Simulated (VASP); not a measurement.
# AgP4 (C2/c) in VASP: relaxation of the atoms with PBE

Aim: the relaxation of the atoms of AgP4 with PBE.

All numbers are computed with VASP 6.6.1; they aren't measurements. Logs are shortened: lines on timing, memory, paths and dates and some standing lists are left out, and cuts for length are marked.

## 1. The cell of the first run

Symmetry: C2/c, No. 15, monoclinic system. The conventional cell has a = 5.413 Å, b = 11.349 Å, c = 5.930 Å, α = 90.00°, β = 110.64°, γ = 90.00°. Within 3.3 Å of Ag (site symmetry 2) lie 6 P at 2.40 to 2.46 Å and 2 Ag at 3.29 Å. Within 3.0 Å of P (site symmetry 1) lie 2 P at 2.29 to 2.34 Å and 2 Ag at 2.40 to 2.46 Å. Within 3.0 Å of P (site symmetry 1) lie 3 P at 2.27 to 2.34 Å and 1 Ag at 2.44 Å.

## 2. Relaxation of the atoms, PBE

INCAR reads:

```
SYSTEM = AgP4
ALGO     = Normal         ! electronic algorithm
EDIFF    = 1E-6           ! SCF threshold, eV
EDIFFG   = -0.01          ! ionic threshold
ENCUT    = 520            ! plane-wave cutoff, eV
GGA      = PE             ! functional
IBRION   = 2              ! ionic algorithm
ISIF     = 2              ! what is computed and relaxed
ISMEAR   = -1             ! smearing method
LASPH    = .True.         ! aspherical terms in the spheres
LCHARG   = .False.        ! write CHGCAR
LREAL    = .False.        ! projectors in reciprocal space
LWAVE    = .False.        ! write WAVECAR
NELM     = 80             ! most SCF steps
NSW      = 60             ! ionic steps
PREC     = Accurate       ! precision mode
SIGMA    = 0.1            ! smearing width, eV
```

KPOINTS reads:

```
k-points
0
Gamma
  4 4 3
  0 0 0
```

POSCAR reads:

```
AgP4
1.0
    5.4132190000      0.0000000000      0.0000000000
    2.7066090000     -5.6745570000      0.0000000000
    2.0902180000      0.0000000000     -5.5491760000
Ag P
2 8
Direct
    0.0624100000      0.8751800000      0.7500000000
    0.9375900000      0.1248200000      0.2500000000
    0.3623600000      0.8228200000      0.3220300000
    0.8148200000      0.8228200000      0.1779700000
    0.6376400000      0.1771800000      0.6779700000
    0.1851800000      0.1771800000      0.8220300000
    0.4950300000      0.5577000000      0.8100400000
    0.9472700000      0.5577000000      0.6899600000
    0.5049700000      0.4423000000      0.1899600000
    0.0527300000      0.4423000000      0.3100400000
```

Potentials or basis: VASP PAW PBE potentials, release 64 (Ag, P).

Run with:

```sh
> cat potpaw_PBE.64/Ag/POTCAR potpaw_PBE.64/P/POTCAR > POTCAR
> mpirun -np 1 vasp_std > vasp.out
```

OUTCAR:

```text
SYSTEM = AgP4
   EDIFF = 1E-6
   EDIFFG = -0.01
   ENCUT = 520
   GGA = PE
   IBRION = 2
   ISIF = 2
   ISMEAR = -1
   LASPH = .True.
   LREAL = .False.
   NELM = 80
   NSW = 60
   PREC = Accurate

 ion  position               nearest neighbor table
   1  0.062  0.875  0.750-   6 2.40   5 2.40   8 2.44   7 2.44   4 2.46   3 2.46   2 3.29   2 3.29

   2  0.938  0.125  0.250-   4 2.40   3 2.40  10 2.44   9 2.44   6 2.46   5 2.46   1 3.29   1 3.29

   3  0.362  0.823  0.322-   4 2.29   9 2.34   2 2.40   1 2.46
   4  0.815  0.823  0.178-   3 2.29  10 2.34   2 2.40   1 2.46
   5  0.638  0.177  0.678-   6 2.29   7 2.34   1 2.40   2 2.46
   6  0.185  0.177  0.822-   5 2.29   8 2.34   1 2.40   2 2.46
   7  0.495  0.558  0.810-   9 2.27   8 2.30   5 2.34   1 2.44
   8  0.947  0.558  0.690-  10 2.27   7 2.30   6 2.34   1 2.44
   9  0.505  0.442  0.190-   7 2.27  10 2.30   3 2.34   2 2.44
  10  0.053  0.442  0.310-   8 2.27   9 2.30   4 2.34   2 2.44

  LATTYP: Found a base centered monoclinic cell.
 ALAT       =     5.4132190000
 B/A-ratio  =     2.0965554876
 C/A-ratio  =     1.0954270094
 COS(beta)  =    -0.3524946590

  Lattice vectors:

 A1 = (  -2.7066100000,  -5.6745570000,   0.0000000000)
 A2 = (  -2.7066090000,   5.6745570000,   0.0000000000)
 A3 = (   2.0902180000,   0.0000000000,  -5.5491760000)

Analysis of symmetry for initial positions (statically):
=====================================================================
 Subroutine PRICEL returns:
 Original cell was already a primitive cell.

 Routine SETGRP: Setting up the symmetry group for a
 base centered monoclinic supercell.

 Subroutine GETGRP returns: Found  4 space group operations
 (whereof  2 operations were pure point group operations)
 out of a pool of  4 trial point group operations.

The static configuration has the point symmetry S_2 .
 The point group associated with its full space group is C_2h.

Analysis of symmetry for dynamics (positions and initial velocities):
=====================================================================
 Subroutine PRICEL returns:
 Original cell was already a primitive cell.

 Routine SETGRP: Setting up the symmetry group for a
 base centered monoclinic supercell.

 Subroutine GETGRP returns: Found  4 space group operations
 (whereof  2 operations were pure point group operations)
 out of a pool of  4 trial point group operations.

The dynamic configuration has the point symmetry S_2 .
 The point group associated with its full space group is C_2h.
[... 107 lines left out ...]
   EDIFF  = 0.1E-05   stopping-criterion for ELM
   LREAL  =      F    real-space projection
   EDIFFG = -.1E-01   stopping-criterion for IOM
   NSW    =     60    number of steps for IOM
   IBRION =      2    ionic relax: 0-MD 1-quasi-New 2-CG
   NFREE  =      1    steps in history (QN), initial steepest desc. (CG)
   ISIF   =      2    stress and relaxation
   ISYM   =      2    0-nonsym 1-usesym 2-fastsym
   POTIM  = 0.5000    time-step for ionic-motion
   TEBEG  =    0.0;   TEEND  =   0.0 temperature during run
   PSTRESS=    0.0 pullay stress
   NELECT =      62.0000    total number of electrons
   NUPDOWN=      -1.0000    fix difference up-down
   EMIN   =  10.00;   EMAX   =-10.00  energy-range for DOS
   EFERMI =   0.00;   METHOD = LEGACY
   ISMEAR =    -1;   SIGMA  =   0.10  broadening in eV -4-tet -1-fermi 0-gaus
   EFERMI_NEDOS =   21; number of points for ismear=-14 and -15
   IALGO  =     38    algorithm
   IMIX   =      4    mixing-type and parameters
     AMIX     =   0.40;   BMIX     =  1.00
     AMIX_MAG =   1.60;   BMIX_MAG =  1.00
  volume/ion in A,a.u.               =      17.05       115.03
  Fermi-wavevector in a.u.,A,eV,Ry     =   1.168602  2.208338 18.580540  1.365631
  Thomas-Fermi vector in A             =   2.305087
   LORBIT       =      0    0 simple, 1 ext, 2 COOP (PROOUT), +10 PAW based schemes
   GGA     = PE    functional components
   LHFCALC =     F    Hartree Fock is set to
   AEXX    =    0.0000 exact exchange contribution
   IVDW    =     0    specifies the selected vdW correction
   LEPSILON=     F    determine dielectric tensor
   LRPA    =     F    only Hartree local field effects (RPA)
 conjugate gradient relaxation of ions
 non-spin polarized calculation
  energy-cutoff  :      520.00
  volume of cell :      170.46
 maximum number of plane-waves:      4611
   NGX = 21   NGY = 23   NGZ = 23

--------------------------------------- Ionic step        1  -------------------------------------------

 number of electron      62.0000002 magnetization

 Free energy of the ion-electron system (eV)
  ---------------------------------------------------
  ext. energy  EPLUGINS =         0.00000000
  ---------------------------------------------------
  free energy    TOTEN  =       -45.49977136 eV

  energy without entropy =      -45.38901481  energy(sigma->0) =      -45.44439309

------------------------ aborting loop because EDIFF is reached ----------------------------------------

  FORCE on cell =-STRESS in cart. coord.  units (eV):
  Direction    XX          YY          ZZ          XY          YZ          ZX
  --------------------------------------------------------------------------------------
  -------------------------------------------------------------------------------------
  Total        8.2769135      7.9635936     14.2003904      0.0000007      0.0000000     -2.9783001
  in kB       77.7970163     74.8520351    133.4734256      0.0000066      0.0000000    -27.9938725
  external PRESSURE =      95.3741590 kB  Pullay stress =       0.0000000 kB
[... 113 lines left out ...]
  FREE ENERGIE OF THE ION-ELECTRON SYSTEM (eV)
  ---------------------------------------------------
  free  energy   TOTEN  =       -46.9316040735 eV

  energy  without entropy=      -46.8293630481  energy(sigma->0) =      -46.88048356

[... ionic steps 4 to 24 ...]

--------------------------------------- Ionic step       25  -------------------------------------------

 number of electron      62.0000000 magnetization

------------------------ aborting loop because EDIFF is reached ----------------------------------------
[... 83 lines left out ...]
--------------------------------------- Ionic step       27  -------------------------------------------

 number of electron      62.0000000 magnetization

 Free energy of the ion-electron system (eV)
  ---------------------------------------------------
  ext. energy  EPLUGINS =         0.00000000
  ---------------------------------------------------
  free energy    TOTEN  =       -47.00665110 eV

  energy without entropy =      -46.91382136  energy(sigma->0) =      -46.96023623

 E-fermi :   8.0711     XC(G=0): -10.6859

 val. band max:        8.0488767278   @ k =   0.0000   0.0000   0.0000
 cond. band min:       8.1270323979   @ k =   0.5000   0.0000   0.3333
 fundamental gap:      0.0781556701
 Fermi energy:         8.0710527573

 k-point     1 :       0.0000    0.0000    0.0000
  band No.  band energies     occupation
      1      -7.9175      2.00000
      2      -5.7460      2.00000
      3      -4.2760      2.00000
      4      -4.1747      2.00000
      5      -3.0118      2.00000
      6      -2.7624      2.00000
[... 706 lines left out ...]
  FREE ENERGIE OF THE ION-ELECTRON SYSTEM (eV)
  ---------------------------------------------------
  free  energy   TOTEN  =       -47.0066511033 eV

  energy  without entropy=      -46.9138213647  energy(sigma->0) =      -46.96023623

 reached required accuracy - stopping structural energy minimisation
```

OSZICAR:

```text
N       E                     dE             d eps       ncg     rms          rms(c)
DAV:   1     0.310151807875E+03    0.31015E+03   -0.28433E+04  1258   0.151E+03
DAV:   2    -0.252588510571E+02   -0.33541E+03   -0.32535E+03  1415   0.276E+02
DAV:   3    -0.472995453405E+02   -0.22041E+02   -0.21245E+02  1549   0.640E+01
[... 206 lines left out ...]
DAV:   3    -0.470065954848E+02    0.53410E-06   -0.22980E-06  1167   0.803E-03
  26 F= -.47006595E+02 E0= -.46960151E+02  d E =-.101504E-03
       N       E                     dE             d eps       ncg     rms          rms(c)
DAV:   1    -0.470066265910E+02   -0.30572E-04   -0.42316E-03  1293   0.261E-01    0.336E-02
DAV:   2    -0.470066518559E+02   -0.25265E-04   -0.28446E-04  1588   0.705E-02    0.141E-02
DAV:   3    -0.470066511033E+02    0.75264E-06   -0.41273E-06  1277   0.105E-02
  27 F= -.47006651E+02 E0= -.46960236E+02  d E =-.556185E-04
```

Run time: 32 min. Hardware: 1 thread of AMD EPYC (Zen 3), shared host; peak memory 0.31 GiB.

Results:

* Free energy: -47.0067 eV
* Energy gained by relaxing: 150.7 meV/atom
* Ionic steps: 27
* Pressure after relaxing: 11.2 GPa
* Largest force after relaxing: 0.008 eV/Å
* Band gap on the k mesh: zero (bands 31 and 32 overlap by 1.80 eV)

Forces in eV/Å, atoms in the order of the input:
```
Ag   0.000 -0.008  0.000
Ag   0.000  0.008  0.000
P    0.002  0.000 -0.002
P   -0.002  0.000  0.002
P   -0.002  0.000  0.002
P    0.002  0.000 -0.002
P   -0.001 -0.006 -0.003
P    0.001 -0.006  0.003
P    0.001  0.006  0.003
P   -0.001  0.006 -0.003
```

The path:
| step | energy change (eV) | largest force (eV/Å) | pressure (GPa) |
| --- | --- | --- | --- |
| 1 | 0.0000 | 2.9125 | 9.54 |
| 2 | -1.4313 | 0.4801 | 11.05 |
| 3 | -1.4318 | 0.4447 | 10.96 |
| 4 | -1.4661 | 0.0930 | 11.12 |
| 5 | -1.4661 | 0.0935 | 11.12 |
| 6 | -1.4672 | 0.0767 | 11.14 |
| 7 | -1.4689 | 0.1299 | 11.21 |
| 8 | -1.4695 | 0.1241 | 11.21 |
| 9 | -1.4711 | 0.1076 | 11.20 |
| 10 | -1.4737 | 0.0859 | 11.19 |
| 11 | -1.4769 | 0.1075 | 11.18 |
| 12 | -1.4752 | 0.2448 | 11.15 |
| 13 | -1.4776 | 0.1494 | 11.16 |
| 14 | -1.4787 | 0.1453 | 11.16 |
| 15 | -1.4819 | 0.1326 | 11.18 |
| 16 | -1.4870 | 0.1427 | 11.19 |
| 17 | -1.4908 | 0.2432 | 11.21 |
| 18 | -1.4971 | 0.2110 | 11.22 |
| 19 | -1.5019 | 0.1653 | 11.24 |
| 20 | -1.5020 | 0.1556 | 11.25 |
| 21 | -1.5048 | 0.1010 | 11.18 |
| 22 | -1.5057 | 0.0651 | 11.12 |
| 23 | -1.5067 | 0.0200 | 11.15 |
| 24 | -1.5067 | 0.0211 | 11.15 |
| 25 | -1.5068 | 0.0135 | 11.16 |
| 26 | -1.5068 | 0.0141 | 11.17 |
| 27 | -1.5069 | 0.0080 | 11.17 |

Final structure:
```
Ag P
1.0
     5.41322    0.00000    0.00000
     2.70661   -5.67456    0.00000
     2.09022    0.00000   -5.54918
Ag P
2 8
Cartesian
  4.2743 -4.7446 -4.1619
  5.9358 -0.9300 -1.3873
  4.9224 -4.7196 -1.6962
  6.9492 -4.7196 -1.0784
  5.2877 -0.9550 -3.8530
  3.2609 -0.9550 -4.4708
  5.9405 -2.9272 -4.4782
  8.0213 -2.9272 -3.8456
  4.2695 -2.7474 -1.0710
  2.1888 -2.7474 -1.7036
```

Caveat: the k points lie up to 0.38 Å⁻¹ apart, too coarse for converged energies and pressures of a metal.

The gap in the log of VASP goes by the Fermi energy; the results here count the filled bands.